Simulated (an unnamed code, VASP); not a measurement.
One calculation of PtS2, two programs

The input INCAR:

```
SYSTEM = PtS2
ALGO = Normal
DIPOL = 0.5 0.5 0.393
EDIFF = 1E-6
ENCUT = 400
GGA = PE
GGA_COMPAT = .FALSE.
IDIPOL = 3
ISIF = 2
ISMEAR = 0
IVDW = 12
LASPH = .TRUE.
LCHARG = .FALSE.
LDIPOL = .TRUE.
LREAL = .FALSE.
LWAVE = .FALSE.
NBANDS = 31
NELM = 120
NELMDL = -8
PREC = Accurate
SIGMA = 0.05
```

The input KPOINTS:

```
k-points
0
G
  9 9 1
  0 0 0
```

File POSCAR:

```
PtS2
1.0
    3.5413053603      0.0000000000      0.0000000000
   -1.7706526802      3.0668604046      0.0000000000
    0.0000000000      0.0000000000     22.4677553664
Pt S
2 4
Direct
    0.0000000000      0.0000000000      0.2555635286
    0.1666666667      0.6666666667      0.5303518901
    0.3333333333      0.6666666667      0.3108400269
    0.6666666667      0.3333333333      0.2002870303
    0.5000000000      1.3333333333      0.5856283884
    0.8333333333      1.0000000000      0.4750753918
```

Input for the unnamed code:

```yaml
crystal:
  lattice:
    - [3.5413053603, 0.0, 0.0]
    - [-1.7706526802, 3.0668604046, 0.0]
    - [0.0, 0.0, 22.4677553664]
  atoms:
    - { symbol: Pt, position: [0.0, 0.0, 0.2555635286] }
    - { symbol: S, position: [0.3333333333, 0.6666666667, 0.3108400269] }
    - { symbol: S, position: [0.6666666667, 0.3333333333, 0.2002870303] }
    - { symbol: Pt, position: [0.1666666667, 0.6666666667, 0.5303518901] }
    - { symbol: S, position: [0.5, 1.3333333333, 0.5856283884] }
    - { symbol: S, position: [0.8333333333, 1.0, 0.4750753918] }
basis:
  ecutwfc: 420
kpoints:
  mp_grid: { grid: [9, 9, 1] }
hamiltonian:
  xc: pbe
  pseudopotentials: { kind: paw, paw: { folder: soft_1 } }
  dispersion: d3bj
scf:
  occupations: { method: gaussian, width: 0.05 }
output:
  forces: true
  eigenvalues: true
  write_density: true
  write_potential: true
  elf: true
  volumetric_format: npy
efield:
  axis: 3
  dipole_correction: true
  ramp_width: 0.04
```

Alike in both runs: task single point; functional PBE; dispersion D3(BJ); k mesh 9 × 9 × 1; occupations gaussian, width 0.05 eV; no spin polarisation.

```csv
,VASP,unnamed code
version,VASP 6.6.1,unnamed code
potentials or method,"VASP PAW PBE potentials, release 64 (Pt, S)","scalar-relativistic, plane waves, PAW"
plane-wave cutoff (eV),400,420
valence electrons in the cell,44,60
```

```csv
,VASP,unnamed code,unnamed code less VASP
gap on the k mesh at the Fermi level (eV),1.56,1.56,-0.006
least direct gap on the mesh (eV),1.65,1.65,-0.006
rms of the force components (eV/Å),0.025,0.028,+0.0030
```

VASP's potentials hold 44 valence electrons a cell and the unnamed code's 60, so a difference there can come from the potentials and not from the codes.

Spin-orbit coupling is off throughout.

Run times:

- unnamed code: 57 s of wall time on 1 thread of an Arm Neoverse V1, started by `dft run input.yaml --threads 1 --pin off --max-ram 3072MiB --backend cpu --events-out ev --progress --plain --runs-dir out`.

Each time is that of a single run on a host shared with other jobs, which can slow it. A run may also have computed things that aren't shown. The unnamed code was a development build.
